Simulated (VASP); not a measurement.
# Li (Im-3m) in VASP: notebook

The runs below take Li through single point, with PBEsol.

Everything below comes from runs of VASP 6.6.1. Logs are shortened: lines on timing, memory, paths and dates and some standing lists are left out, and cuts for length are marked.

### Step 1. The cell of the first run

The structure is cubic, space group Im-3m (No. 229). Conventional cell: a = 3.485 Å, b = 3.485 Å, c = 3.485 Å, α = 90.00°, β = 90.00°, γ = 90.00°. Li (site symmetry m-3m) has 14 Li at 3.02 to 3.49 Å within 4.0 Å.

### Step 2. Single point, PBEsol (21.17 Å³/atom)

File INCAR:

```
SYSTEM = Li
PREC = Accurate ; ENCUT = 750
EDIFF = 1E-6 ; ISMEAR = 0
SIGMA = 0.05 ; LREAL = .False.
LASPH = .True. ; NELM = 120
ALGO = Normal ; ISIF = 2
LWAVE = .False. ; LCHARG = .False.
GGA = PS ; NBANDS = 8
GGA_COMPAT = .False.
```

File KPOINTS:

```
Automatic mesh
0
Gamma
  14 14 14
  0 0 0
```

File POSCAR:

```
Li
1.0
   -1.7426700012      1.7426700012      1.7426700012
    1.7426700012     -1.7426700012      1.7426700012
    1.7426700012      1.7426700012     -1.7426700012
Li
1
Direct
    0.0000000000      0.0000000000      0.0000000000
```

Potentials or basis: VASP PAW PBE potentials, release 64 (Li_sv).

Run with:

```sh
$ cat potpaw_PBE.64/Li_sv/POTCAR > POTCAR
$ mpirun -np 1 vasp_std > vasp.out
```

OUTCAR:

```text
SYSTEM = Li
   PREC = Accurate
   ENCUT = 750
   EDIFF = 1E-6
   ISMEAR = 0
   LREAL = .False.
   LASPH = .True.
   NELM = 120
   ISIF = 2
   GGA = PS

 ion  position               nearest neighbor table
   1  0.000  0.000  0.000-

  LATTYP: Found a body centered cubic cell.
 ALAT       =     3.4853400024

  Lattice vectors:

 A1 = (  -1.7426700012,   1.7426700012,   1.7426700012)
 A2 = (   1.7426700012,  -1.7426700012,   1.7426700012)
 A3 = (   1.7426700012,   1.7426700012,  -1.7426700012)

Analysis of symmetry for initial positions (statically):
=====================================================================
 Subroutine PRICEL returns:
 Original cell was already a primitive cell.

 Routine SETGRP: Setting up the symmetry group for a
 body centered cubic supercell.

 Subroutine GETGRP returns: Found 48 space group operations
 (whereof 48 operations were pure point group operations)
 out of a pool of 48 trial point group operations.

The static configuration has the point symmetry O_h .

Analysis of symmetry for dynamics (positions and initial velocities):
=====================================================================
 Subroutine PRICEL returns:
 Original cell was already a primitive cell.

 Routine SETGRP: Setting up the symmetry group for a
 body centered cubic supercell.

 Subroutine GETGRP returns: Found 48 space group operations
 (whereof 48 operations were pure point group operations)
 out of a pool of 48 trial point group operations.

The dynamic configuration has the point symmetry O_h .

 Subroutine INISYM returns: Found 48 space group operations
 (whereof 48 operations are pure point group operations),
 and found     1 'primitive' translations

----------------------------------------------------------------------------------------

                                     Primitive cell

  volume of cell :      21.1692

  direct lattice vectors                    reciprocal lattice vectors
    -1.742670001  1.742670001  1.742670001     0.000000000  0.286916054  0.286916054
     1.742670001 -1.742670001  1.742670001     0.286916054  0.000000000  0.286916054
     1.742670001  1.742670001 -1.742670001     0.286916054  0.286916054  0.000000000

  length of vectors
     3.018392983  3.018392983  3.018392983     0.405760575  0.405760575  0.405760575

  position of ions in fractional coordinates (direct lattice)
     0.000000000  0.000000000  0.000000000

  ion indices of the primitive-cell ions
   primitive index   ion index
                 1           1

----------------------------------------------------------------------------------------

 KPOINTS: Automatic mesh

Automatic generation of k-mesh.
 Grid dimensions read from file:
 generate k-points for:   14   14   14

 Generating k-lattice:

  Cartesian coordinates                     Fractional coordinates (reciprocal lattice)
     0.000000000  0.020494004  0.020494004     0.071428571  0.000000000  0.000000000
     0.020494004  0.000000000  0.020494004     0.000000000  0.071428571  0.000000000
     0.020494004  0.020494004  0.000000000     0.000000000  0.000000000  0.071428571

  Length of vectors
     0.028982898  0.028982898  0.028982898

  Shift w.r.t. Gamma in fractional coordinates (k-lattice)
     0.000000000  0.000000000  0.000000000

 Subroutine IBZKPT returns following result:
 ===========================================

 Found    104 irreducible k-points:

 Following reciprocal coordinates:
            Coordinates               Weight
  0.000000  0.000000  0.000000      1.000000
  0.071429  0.000000  0.000000     12.000000
  0.142857  0.000000  0.000000     12.000000
  0.214286  0.000000  0.000000     12.000000
  0.285714  0.000000  0.000000     12.000000
  0.357143  0.000000  0.000000     12.000000
[... 16 lines left out ...]
  0.285714  0.285714  0.000000     24.000000
  0.357143  0.285714  0.000000     24.000000
 [... further k-points ...]
   k-points           NKPTS =    104   k-points in BZ     NKDIM =    104   number of bands    NBANDS=      8
   number of dos      NEDOS =    301   number of ions     NIONS =      1
   total plane-waves  NPLWV =  21952
   dimension x,y,z NGX =    28 NGY =   28 NGZ =   28
   dimension x,y,z NGXF=    56 NGYF=   56 NGZF=   56
   ions per type =               1
   NGX,Y,Z   is equivalent  to a cutoff of  15.42, 15.42, 15.42 a.u.
   NGXF,Y,Z  is equivalent  to a cutoff of  30.84, 30.84, 30.84 a.u.
 SYSTEM =  Li
   PREC   = accura    normal or accurate (medium, high low for compatibility)
   ISTART =      0    job   : 0-new  1-cont  2-samecut
   ICHARG =      2    charge: 1-file 2-atom 10-const
   ISPIN  =      1    spin polarized calculation?
   LNONCOLLINEAR =      F non collinear calculations
   LSORBIT =      F    spin-orbit coupling
   LASPH  =      T    aspherical Exc in radial PAW
   ENCUT  =  750.0 eV  55.12 Ry    7.42 a.u.   6.74  6.74  6.74*2*pi/ulx,y,z
   NELM   =    120;   NELMIN=  2; NELMDL= -5     # of ELM steps
   EDIFF  = 0.1E-05   stopping-criterion for ELM
   LREAL  =      F    real-space projection
   EDIFFG = 0.1E-04   stopping-criterion for IOM
   NSW    =      0    number of steps for IOM
   IBRION =     -1    ionic relax: 0-MD 1-quasi-New 2-CG
   NFREE  =      0    steps in history (QN), initial steepest desc. (CG)
   ISIF   =      2    stress and relaxation
   ISYM   =      2    0-nonsym 1-usesym 2-fastsym
   POTIM  = 0.5000    time-step for ionic-motion
   TEBEG  =    0.0;   TEEND  =   0.0 temperature during run
   PSTRESS=    0.0 pullay stress
   NELECT =       3.0000    total number of electrons
   NUPDOWN=      -1.0000    fix difference up-down
   EMIN   =  10.00;   EMAX   =-10.00  energy-range for DOS
   EFERMI =   0.00;   METHOD = LEGACY
   ISMEAR =     0;   SIGMA  =   0.05  broadening in eV -4-tet -1-fermi 0-gaus
   EFERMI_NEDOS =   21; number of points for ismear=-14 and -15
   IALGO  =     38    algorithm
   IMIX   =      4    mixing-type and parameters
     AMIX     =   0.40;   BMIX     =  1.00
     AMIX_MAG =   1.60;   BMIX_MAG =  1.00
  volume/ion in A,a.u.               =      21.17       142.86
  Fermi-wavevector in a.u.,A,eV,Ry     =   0.853519  1.612918  9.911783  0.728495
  Thomas-Fermi vector in A             =   1.969975
   LORBIT       =      0    0 simple, 1 ext, 2 COOP (PROOUT), +10 PAW based schemes
   GGA     = PS    functional components
   LHFCALC =     F    Hartree Fock is set to
   AEXX    =    0.0000 exact exchange contribution
   IVDW    =     0    specifies the selected vdW correction
   LEPSILON=     F    determine dielectric tensor
   LRPA    =     F    only Hartree local field effects (RPA)
 non-spin polarized calculation
 Gauss-broadening in eV      SIGMA  =   0.05
  energy-cutoff  :      750.00
  volume of cell :       21.17
 maximum number of plane-waves:      1002
   NGX = 13   NGY = 13   NGZ = 13

 number of electron       3.0000002 magnetization

 Free energy of the ion-electron system (eV)
  ---------------------------------------------------
  ext. energy  EPLUGINS =         0.00000000
  ---------------------------------------------------
  free energy    TOTEN  =        -1.96375674 eV

  energy without entropy =       -1.96253169  energy(sigma->0) =       -1.96314421

 E-fermi :   0.4942     XC(G=0):  -6.9128

 val. band max:        0.4862955438   @ k =   0.2857   0.2143   0.0000
 cond. band min:       0.5148632468   @ k =  -0.3571   0.4286   0.1429
 fundamental gap:      0.0285677030
 Fermi energy:         0.4942236762

 k-point     1 :       0.0000    0.0000    0.0000
  band No.  band energies     occupation
      1     -45.4693      2.00000
      2      -3.0006      2.00000
      3      14.6987      0.00000
      4      14.6987      0.00000
      5      14.6987      0.00000
      6      19.3293      0.00000
      7      19.3293      0.00000
      8      19.3293      0.00000

 k-point     2 :       0.0714    0.0000    0.0000
  band No.  band energies     occupation
      1     -45.4684      2.00000
      2      -2.9054      2.00000
      3      14.0566      0.00000
      4      14.2349      0.00000
      5      14.5355      0.00000
      6      18.0242      0.00000
      7      18.2184      0.00000
      8      19.4990      0.00000

 k-point     3 :       0.1429    0.0000    0.0000
  band No.  band energies     occupation
      1     -45.4661      2.00000
      2      -2.6201      2.00000
      3      12.2650      0.00000
      4      13.3103      0.00000
      5      14.0838      0.00000
      6      16.8841      0.00000
      7      17.0633      0.00000
      8      19.1676      0.00000

 k-point     4 :       0.2143    0.0000    0.0000
  band No.  band energies     occupation
      1     -45.4626      2.00000
      2      -2.1445      2.00000
      3      10.0491      0.00000
      4      12.3850      0.00000
      5      13.4806      0.00000
      6      15.7658      0.00000
      7      16.7619      0.00000
      8      19.3731      0.00000

 k-point     5 :       0.2857    0.0000    0.0000
  band No.  band energies     occupation
      1     -45.4588      2.00000
      2      -1.4827      2.00000
      3       7.8884      0.00000
      4      11.6126      0.00000
      5      12.8902      0.00000
      6      14.8903      0.00000
      7      16.7509      0.00000
      8      19.9811      0.00000
[... 177 lines left out ...]
 k-point    22 :       0.3571    0.2143    0.0000
  band No.  band energies     occupation
      1     -45.4508      2.00000
      2       1.4025      0.00000
      3       3.8741      0.00000
      4       7.3982      0.00000
      5      10.9115      0.00000
      6      17.4443      0.00000
      7      18.9873      0.00000
      8      21.0638      0.00000

 k-point    23 :       0.2857    0.2857    0.0000
  band No.  band energies     occupation
      1     -45.4506      2.00000
      2       1.4762      0.00000
      3       4.1050      0.00000
      4       6.8001      0.00000
      5      10.8836      0.00000
      6      18.0962      0.00000
      7      18.8495      0.00000
      8      20.9567      0.00000

 k-point    24 :       0.3571    0.2857    0.0000
  band No.  band energies     occupation
      1     -45.4501      2.00000
      2       2.2519      0.00000
      3       3.2788      0.00000
      4       6.5302      0.00000
      5      10.8161      0.00000
      6      18.4388      0.00000
      7      19.5597      0.00000
      8      19.7670      0.00000

 [... further k-points ...]

------------------------ aborting loop because EDIFF is reached ----------------------------------------

  FORCE on cell =-STRESS in cart. coord.  units (eV):
  Direction    XX          YY          ZZ          XY          YZ          ZX
  --------------------------------------------------------------------------------------
  -------------------------------------------------------------------------------------
  Total       -0.0868697     -0.0868697     -0.0868697      0.0000000      0.0000000     -0.0000000
  in kB       -6.5746646     -6.5746646     -6.5746646      0.0000000      0.0000000     -0.0000000
  external PRESSURE =      -6.5746646 kB  Pullay stress =       0.0000000 kB

 VOLUME and BASIS-vectors are now :
 -----------------------------------------------------------------------------
  energy-cutoff  :      750.00
  volume of cell :       21.17
      direct lattice vectors                 reciprocal lattice vectors
    -1.742670001  1.742670001  1.742670001     0.000000000  0.286916054  0.286916054
     1.742670001 -1.742670001  1.742670001     0.286916054  0.000000000  0.286916054
     1.742670001  1.742670001 -1.742670001     0.286916054  0.286916054  0.000000000

 POSITION                                       TOTAL-FORCE (eV/Angst)
 -----------------------------------------------------------------------------------
      0.00000      0.00000      0.00000        -0.000000      0.000000     -0.000000
 -----------------------------------------------------------------------------------
    total drift:                               -0.000000     -0.000000     -0.000000

  FREE ENERGIE OF THE ION-ELECTRON SYSTEM (eV)
  ---------------------------------------------------
  free  energy   TOTEN  =        -1.9637567353 eV

  energy  without entropy=       -1.9625316872  energy(sigma->0) =       -1.96314421
```

Wall time 15 s (1 thread of Intel Xeon (Emerald Rapids), shared host); peak memory 0.16 GiB.

What came out:

* Free energy: -1.9638 eV
* Pressure: -0.7 GPa
* Band gap on the k mesh: zero (an odd number of electrons rules out a gap without spin polarisation)

Caveat: the PAW data sets were made with another functional, which shifts forces and pressure a little.

### Step 3. Single point, PBEsol

This run uses another cell than the first one, of 21.25 Å³/atom.

File INCAR:

```
ALGO = Normal
EDIFF = 1E-6
ENCUT = 750
GGA = PS
GGA_COMPAT = F
ISIF = 2
ISMEAR = 0
LASPH = T
LCHARG = T
LELF = T
LREAL = F
LVHAR = T
LWAVE = F
NBANDS = 8
NELM = 120
PREC = Accurate
SIGMA = 0.05
```

File KPOINTS:

```
k-points
0
Gamma
  14 14 14
```

File POSCAR:

```
Li
1.0
   -1.7450000000      1.7450000000      1.7450000000
    1.7450000000     -1.7450000000      1.7450000000
    1.7450000000      1.7450000000     -1.7450000000
Li
1
Direct
    0.0000000000      0.0000000000      0.0000000000
```

Potentials or basis: VASP PAW PBE potentials, release 64 (Li_sv).

Run with:

```sh
$ cat potpaw_PBE.64/Li_sv/POTCAR > POTCAR
$ mpirun -np 1 vasp_std > vasp.out
```

Wall time 13 s (1 thread of Intel Xeon 8481C, shared host); peak memory 0.16 GiB.

Results (log left out):

```yaml
Free_energy: -1.9634 eV
Pressure: -0.7 GPa
Band_gap_on_the_k_mesh: zero (an odd number of electrons rules out a gap without spin polarisation)
```

Levels at points of the mesh, in eV from the Fermi level:
| k point | band 1 | band 2 | band 3 | band 4 |
| --- | --- | --- | --- | --- |
| (0.00, 0.00, 0.00) | -45.97 | -3.49 | 14.16 | 14.16 |
| (0.50, 0.00, 0.00) | -45.95 | 0.27 | 3.12 | 10.06 |
| (0.50, 0.50, 0.50) | -45.94 | 5.37 | 5.37 | 5.37 |

Caveat: the PAW data sets were made with another functional, which shifts forces and pressure a little.

The gap in the log of VASP goes by the Fermi energy; the results here count the filled bands.